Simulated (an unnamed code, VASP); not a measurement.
**ZnCu2SnSe4: VASP beside the unnamed code**

```
Cu Zn Sn Se
1.0
    -2.84970    2.84970    5.69176
     2.84970   -2.84970    5.69176
     2.84970    2.84970   -5.69176
Cu Zn Sn Se
2 1 1 4
Cartesian
  0.0000 0.0000 0.0000
  0.0000 2.8497 2.8459
  2.8497 0.0000 2.8459
  0.0000 0.0000 5.6918
  4.3263 1.3294 -1.4791
  1.3294 1.3731 1.4791
  -1.4766 1.5203 4.2127
  1.5203 1.4766 7.1708
```

Alike in both runs: task single point; functional PBE; k mesh 6 × 6 × 6; occupations fermi-dirac, width 0.02 eV; no spin polarisation.

|  | VASP | unnamed code |
| --- | --- | --- |
| version | VASP 6.6.1 | unnamed code |
| potentials or method | VASP PAW PBE potentials, release 64 (Cu, Zn, Sn_d, Se) | plane waves, PAW |
| plane-wave cutoff (eV) | 520 | 420 |
| valence electrons in the cell | 72 | 128 |

|  | VASP | unnamed code | unnamed code less VASP |
| --- | --- | --- | --- |
| pressure (GPa) | 2.4 | 2.2 | -0.18 |
| rms of the force components (eV/Å) | 0.060 | 0.067 | +0.0071 |

Atom by atom the forces differ by 0.007 eV/Å (rms over components). With one functional, cell and mesh, what is left measures potentials, basis and numerics. VASP's potentials hold 72 valence electrons a cell and the unnamed code's 128, so a difference there can come from the potentials and not from the codes.

How long it took:

- unnamed code: 39 s of wall time on 2 threads of an Arm Neoverse V1, started by `dft run input.yaml --threads 2 --pin off --max-ram 3686MiB --backend cpu --events-out ev --progress --plain --runs-dir out`.

Each run was timed once on a host shared with other jobs, which can slow it. A run may also have computed things that aren't shown. The unnamed code was a development build. These times show the scale of the cost.
